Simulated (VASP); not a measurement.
Wanted: the native input for a VASP 6.6.1 run.

```
Task                   : single point
Functional             : LDA
Potentials or basis    : VASP PAW LDA potentials, release 64 (Pb_d)
Cutoff                 : 500 eV
k mesh                 : 14 × 14 × 14
Occupations            : gaussian, width 0.15 eV
Spin                   : no spin polarisation
Dipole correction      : no
Further INCAR settings : ALGO = Normal; EDIFF = 1e-06; NBANDS = 21
```

The structure of Pb lies in POSCAR:

```
Pb
1.0
    0.0000000000      3.4390000555      3.4390000555
    3.4390000555      0.0000000000      3.4390000555
    3.4390000555      3.4390000555      0.0000000000
Pb
2
Direct
    0.5000000000      0.5000000000      0.5000000000
    0.7500000000      0.7500000000      0.7500000000
```

This isn't the form of Pb at room conditions, which is fcc.

These files were run (other wordings do the same):

INCAR

```
SYSTEM = Pb
ALGO = Normal ; EDIFF = 1E-6
ENCUT = 500 ; GGA_COMPAT = .FALSE.
ISIF = 2 ; ISMEAR = 0
LASPH = .TRUE. ; LCHARG = .FALSE.
LREAL = .FALSE. ; LWAVE = .FALSE.
NBANDS = 21 ; NELM = 120
PREC = Accurate ; SIGMA = 0.15
```

KPOINTS

```
k-points
0
G
  14 14 14
  0 0 0
```

Potentials or basis: VASP PAW LDA potentials, release 64 (Pb_d).

Command:

```console
$ cat potpaw_LDA.64/Pb_d/POTCAR > POTCAR
$ mpirun -np 1 vasp_std > vasp.out
```

It gave:

The pressure is -0.7 GPa and the band gap on the k mesh is zero (bands 14 and 15 overlap by 1.15 eV).

Caveat: spin-orbit coupling is left out, which moves the levels of the heavy elements.

Run time: 73 s on 1 thread of Intel(R) Xeon(R) Processor (Emerald Rapids) (shared host), peak memory 0.26 GiB.
